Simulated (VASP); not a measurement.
Cu: single point with r2SCAN

The system is Cu.

```
CELL_PARAMETERS angstrom
0.00000 1.78942 1.78942
1.78942 0.00000 1.78942
1.78942 1.78942 0.00000
ATOMIC_POSITIONS crystal
Cu 0.00000 0.00000 0.00000
```

| Quantity | Value |
| --- | --- |
| Program | VASP 6.6.1 |
| Task | single point |
| Functional | r2SCAN |
| Potentials or basis | VASP PAW PBE potentials, release 64 (Cu) |
| Cutoff | 660 eV |
| k mesh | 20 × 20 × 20 |
| Occupations | gaussian, width 0.1 eV |
| Spin | no spin polarisation |

```json
{
  "Pressure": "0.2 GPa",
  "Band gap on the k mesh": "zero (an odd number of electrons rules out a gap without spin polarisation)"
}
```

Levels at points of the mesh, in eV from the Fermi level:
| k point | band 4 | band 5 | band 6 | band 7 | band 8 | band 9 |
| --- | --- | --- | --- | --- | --- | --- |
| (0.00, 0.00, 0.00) | -3.20 | -2.34 | -2.34 | 23.66 | 26.94 | 26.94 |
| (0.50, 0.00, 0.00) | -1.73 | -1.73 | -1.11 | 4.16 | 22.16 | 23.66 |
| (0.50, 0.50, 0.00) | -1.57 | -1.57 | 1.60 | 7.68 | 14.04 | 14.04 |

Wall time 2.4 min on 1 thread of Intel(R) Xeon(R) Processor (Emerald Rapids), on a shared host, peak memory 0.18 GiB.

Caveat: the PAW data sets were made with another functional, which shifts forces and pressure a little.
